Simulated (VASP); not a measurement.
AgI:

```
I Ag
1.0
     4.59000    0.00000    0.00000
    -2.29500    3.97506    0.00000
     0.00000    0.00000    7.52000
I Ag
2 2
Direct
  0.33333 0.66667 0.50000
  0.66667 0.33333 0.00000
  0.33333 0.66667 0.13000
  0.66667 0.33333 0.63000
```

Base run:

| Property | Result |
| --- | --- |
| Program | VASP 6.6.1 |
| Functional | PBEsol |
| Potentials or basis | VASP PAW PBE potentials, release 64 (I, Ag) |
| Cutoff | 500 eV |
| k mesh | 7 × 7 × 4 |
| Occupations | fermi-dirac, width 0.05 eV |
| Spin | no spin polarisation |

Its results: band gap on the k mesh 1.24 eV; pressure -0.7 GPa; largest force 0.079 eV/Å.

**Question.** The run is repeated on the same cell with these changes: functional from PBEsol to LDA; potentials or basis from VASP PAW PBE potentials, release 64 (I, Ag) to VASP PAW LDA potentials, release 64 (I, Ag). What comes out?

**Answer.** Band gap on the k mesh 1.12 eV; pressure -2.4 GPa; largest force 0.077 eV/Å.

Caveats: spin-orbit coupling is left out, which moves the levels of the heavy elements; the PAW data sets were made with another functional, which shifts forces and pressure a little (at least some runs).

Wall time of the runs with 4 atoms in the input: LDA single point, 31 s on one MPI rank of Intel Xeon 6975P-C (Granite Rapids); PBEsol single point, 80 s on one MPI rank of Intel Xeon 8259CL. Launch command: `mpirun -np 1 vasp_std > vasp.out`. Each time covers all that its run computed. The hosts were shared with other jobs, which can slow a run.
